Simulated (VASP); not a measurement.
Mo:

```
CELL_PARAMETERS angstrom
-1.58003 1.58003 1.58003
1.58003 -1.58003 1.58003
1.58003 1.58003 -1.58003
ATOMIC_POSITIONS crystal
Mo 0.00000 0.00000 0.00000
```

Base run:

- Program: VASP 6.6.1
- Functional: r2SCAN
- Potentials or basis: VASP PAW PBE potentials, release 64 (Mo_sv)
- Cutoff: 440 eV
- k mesh: 16 × 16 × 16
- Occupations: fermi-dirac, width 0.03 eV
- Spin: no spin polarisation

Its results: band gap on the k mesh zero (bands 7 and 8 overlap by 5.49 eV); pressure -1.9 GPa.

Problem. The run is repeated on the same cell with these changes: functional from r2SCAN to PBEsol; cutoff from 440 eV to 400 eV. What comes out?

Solution. Band gap on the k mesh zero (bands 7 and 8 overlap by 5.31 eV); pressure -8.2 GPa.

Caveats: the PAW data sets were made with another functional, which shifts forces and pressure a little; the cell stands under tension (at least some runs).

Timing: of two timed runs behind this, the shorter took 7.3 s of wall time and the longer 45 s, on one MPI rank of Intel Xeon 6975P-C (Granite Rapids). Launch command: `mpirun -np 1 vasp_std > vasp.out`. The hosts were shared, so the times are rough.
